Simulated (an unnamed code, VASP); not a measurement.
**One calculation of W, two programs**

```
CELL_PARAMETERS angstrom
-1.57705 1.57705 1.57705
1.57705 -1.57705 1.57705
1.57705 1.57705 -1.57705
ATOMIC_POSITIONS crystal
W 0.00000 0.00000 0.00000
```

Alike in both runs: functional PBEsol; k mesh 24 × 24 × 24; occupations gaussian, width 0.1 eV; no spin polarisation.

The unnamed code relaxed the structure, and its values are those at the end. VASP's run is a single point on that final structure, the one shown.

|  | VASP | unnamed code |
| --- | --- | --- |
| version | VASP 6.6.1 | unnamed code |
| potentials or method | VASP PAW PBE potentials, release 64 (W_sv) | scalar-relativistic, plane waves, PAW |
| plane-wave cutoff (eV) | 520 | 420 |
| valence electrons in the cell | 14 | 14 |

```tsv
	VASP	unnamed code	unnamed code less VASP
gap on the k mesh at the Fermi level (eV)	none	none	-
pressure (GPa)	0.6	0.0	-0.63
```

VASP's potentials were made for PBE, not for PBEsol. A gap of «none» marks a metal or a gap that the smearing closes.

Spin-orbit coupling is off throughout.

Cost of the runs:

- unnamed code: 2.8 s of wall time on 8 threads of an Intel Xeon Platinum 8488C (Sapphire Rapids), started by `dft run input.yaml --threads 8 --pin off --max-ram 24576MiB --backend cpu --events-out ev --progress --plain --runs-dir out`.

Each time is that of a single run on a host shared with other jobs, which can slow it. The unnamed code's time covers its whole relaxation, of 5 steps. The unnamed code was a development build. These times show the scale of the cost.
